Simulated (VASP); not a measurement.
AsH3, in a box:

```
As H
1.0
    12.55720    0.00000    0.00000
     0.00000   13.05720    0.00000
     0.00000    0.00000   13.55720
As H
1 3
Direct
  0.52626 0.50960 0.45784
  0.52906 0.41284 0.52176
  0.55112 0.57664 0.54772
  0.40638 0.52143 0.47567
```

Base run:

```yaml
Program: VASP 6.6.1
Functional: revPBE
Dispersion: D3(BJ)
Potentials_or_basis: VASP PAW PBE potentials, release 64 (As, H)
Cutoff: 400 eV
k_mesh: 1 × 1 × 1
Occupations: gaussian, width 0.005 eV
Spin: no spin polarisation
```

Its results: gap between the frontier levels 5.90 eV; largest force 0.216 eV/Å.

Q: After a change of settings the same cell gave: gap between the frontier levels 6.85 eV; largest force 0.429 eV/Å. Which change was it?
A. functional from revPBE to HSE06; further incar settings from ALGO = Normal; EDIFF = 1e-06; NBANDS = 12; NELMDL = -8 to ALGO = Normal; EDIFF = 1e-06; NBANDS = 12
B. functional from revPBE to RPBE; dispersion from D3(BJ) to none
C. functional from revPBE to PBE; dispersion from D3(BJ) to none
D. functional from revPBE to PBE; dispersion from D3(BJ) to D4

A: A.

Caveats: the PAW data sets were made with another functional, which shifts forces and pressure a little.

Time and hardware: 7 timed runs behind this (inputs of 4 atoms) took 83 s to 1.9 min of wall time each (median 95 s), on one MPI rank of AMD EPYC 9R45 (Zen 5). For example: PBE+D3(BJ) single point, 90 s; HSE06+D3(BJ) single point, 1.9 min. The times give a sense of scale, and aren't a controlled comparison. The hosts were shared with other jobs.
